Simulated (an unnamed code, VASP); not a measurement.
# Ni in VASP and in the unnamed code

```
CELL_PARAMETERS angstrom
-1.41085 1.41085 1.41085
1.41085 -1.41085 1.41085
1.41085 1.41085 -1.41085
ATOMIC_POSITIONS crystal
Ni 0.00000 0.00000 0.00000
```

Alike in both runs: task single point; functional PBE0; k mesh 8 × 8 × 8; occupations fermi-dirac, width 0.05 eV; collinear spin.

```csv
,VASP,unnamed code
version,VASP 6.6.1,unnamed code
potentials or method,"VASP PAW PBE potentials, release 64 (Ni)",unnamed-code PAW
plane-wave cutoff (eV),520,420
valence electrons in the cell,10,18
```

VASP gave:

```
gap on the k mesh at the Fermi level (eV)                     : none
pressure (GPa)                                                : -7.2
net moment per atom (μB)                                      : 0.63
size of the moment on the site where the two differ most (μB) : 0.68
```

Question: Estimate the unnamed code's values.

Answer: gap on the k mesh at the Fermi level (eV): none; pressure (GPa): -7.4; net moment per atom (μB): 0.63; size of the moment on the site where the two differ most (μB): 0.76.

Site moments also hang on the region over which each program counts them. A gap of «none» marks a metal or a gap that the smearing closes. VASP's potentials hold 10 valence electrons a cell and the unnamed code's 18, so a difference there can come from the potentials and not from the codes.

The k mesh is coarse, so the values compare programs but aren't converged. Noted on the unnamed code's run: the magnetic or orbital state may not be the lowest.

Time and hardware:

- unnamed code: 41 s of wall time on 1 NVIDIA H100 GPU, with 2 threads of an AMD EPYC 7R13 (Zen 3).

Each time is that of a single run on a shared host, so it is rough. A time includes anything else that the run computed. The unnamed code was a development build. These times show the scale of the cost.
